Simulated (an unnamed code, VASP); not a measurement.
## One calculation of BP, two programs

INCAR

```
  PREC = Accurate
  ENCUT = 500
  EDIFF = 1E-6
  ISMEAR = 0
  SIGMA = 0.1
  LREAL = False
  LASPH = True
  NELM = 120
  ALGO = Normal
  ISIF = 2
  LWAVE = False
  LCHARG = False
  GGA = PE
  NBANDS = 16
  GGA_COMPAT = False
```

File KPOINTS:

```
Automatic mesh
0
Gamma
  6 4 6
```

The input POSCAR:

```
BP
1.0
    3.1564802706      0.0000000000      0.0000000000
    0.0000000000      4.4639371588      0.0000000000
    0.0000000000      0.0000000000      3.2644825092
B P
2 2
Direct
    0.0000000000      0.0000000000      0.0000000000
    0.5000000000      0.5000000000      0.5000121000
    0.5000000000      0.2500000000      0.0000000000
    0.0000000000      0.7500000000      0.5000121000
```

Input for the unnamed code:

```yaml
crystal:
  lattice:
    - [3.1564802706, 0.0, 0.0]
    - [0.0, 4.4639371588, 0.0]
    - [0.0, 0.0, 3.2644825092]
  atoms:
    - { symbol: B, position: [0.0, 0.0, 0.0] }
    - { symbol: P, position: [0.5, 0.25, 0.0] }
    - { symbol: B, position: [0.5, 0.5, 0.5000121] }
    - { symbol: P, position: [0.0, 0.75, 0.5000121] }
basis:
  ecutwfc: 420
kpoints:
  mp_grid: { grid: [6, 4, 6] }
hamiltonian:
  xc: pbe
  pseudopotentials: { kind: paw, paw: { folder: soft_1 } }
scf:
  occupations: { method: gaussian, width: 0.1 }
output:
  forces: true
  stress: true
  eigenvalues: true
```

Alike in both runs: task single point; functional PBE; k mesh 6 × 4 × 6; occupations gaussian, width 0.1 eV; no spin polarisation.

|  | VASP | unnamed code |
| --- | --- | --- |
| version | VASP 6.6.1 | unnamed code |
| potentials or method | VASP PAW PBE potentials, release 64 (B, P), cutoff 500 eV | scalar-relativistic, plane waves, PAW |
| valence electrons in the cell | 16 | 16 |

|  | VASP | unnamed code | unnamed code less VASP |
| --- | --- | --- | --- |
| gap on the k mesh at the Fermi level (eV) | 0.89 | 0.89 | +0.005 |
| least direct gap on the mesh (eV) | 0.89 | 0.89 | +0.005 |
| pressure (GPa) | 3.8 | 4.1 | +0.22 |
| rms of the force components (eV/Å) | 0.157 | 0.159 | +0.0016 |

The unnamed code's warnings: structure snapped to symmetry.

Time and hardware:

|  | unnamed code | VASP |
| --- | --- | --- |
| wall time | 0.91 s | not given |
| run on | 4 threads | 1 core |
| processor | Intel Xeon Platinum 8375C (Ice Lake) | Intel Xeon 8259CL |
| launch command | `dft run input.yaml --threads 4 --pin off --max-ram 10240MiB --backend cpu --events-out ev --progress --plain --runs-dir out` | `mpirun -np 1 vasp_std > vasp.out` |

Each run was timed once on a shared host, so it is rough. A time includes anything else that the run computed. The unnamed code was a development build. These times show the scale of the cost.
